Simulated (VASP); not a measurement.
Set up this calculation in VASP 6.6.1, as the native input.

```
Task                   : single point
Functional             : PBEsol
Potentials or basis    : VASP PAW PBE potentials, release 64 (Co)
Cutoff                 : 520 eV
k mesh                 : 13 × 13 × 7
Occupations            : fermi-dirac, width 0.1 eV
Spin                   : no spin polarisation
Dipole correction      : no
Further INCAR settings : ALGO = Normal; EDIFF = 1e-06; NBANDS = 16
```

The structure of Co lies in POSCAR:

```
Co
1.0
    2.4873648700      0.0000000000      0.0000000000
   -1.2436824400      2.1541211700      0.0000000000
    0.0000000000      0.0000000000      4.0632895000
Co
2
Direct
    0.6666666667      0.3333333333      0.2598610000
    0.3333333333      0.6666666667      0.7401390000
```

These files were run (other wordings do the same):

INCAR

```
PREC = Accurate
ENCUT = 520
EDIFF = 1E-6
ISMEAR = -1
SIGMA = 0.1
LREAL = F
LASPH = T
NELM = 60
ALGO = Normal
ISIF = 2
LWAVE = F
LCHARG = F
GGA = PS
NBANDS = 16
```

KPOINTS

```
regular mesh
0
Gamma
  13 13 7
```

Potentials or basis: VASP PAW PBE potentials, release 64 (Co).

Command:

```sh
$ cat potpaw_PBE.64/Co/POTCAR > POTCAR
$ mpirun -np 1 vasp_std > vasp.out
```

Results of the run:

| Item | Value |
| --- | --- |
| Pressure | -20.4 GPa |
| Largest force | 0.507 eV/Å |
| Band gap on the k mesh | zero (band 9 reaches 10.26 eV, above the bottom of band 10 at 8.92 eV) |

Caveat: the PAW data sets were made with another functional, which shifts forces and pressure a little; the run has no spin polarisation.

Wall time 16 s on 1 thread of Intel(R) Xeon(R) 6975P-C (Granite Rapids) (shared host), peak memory 0.15 GiB.
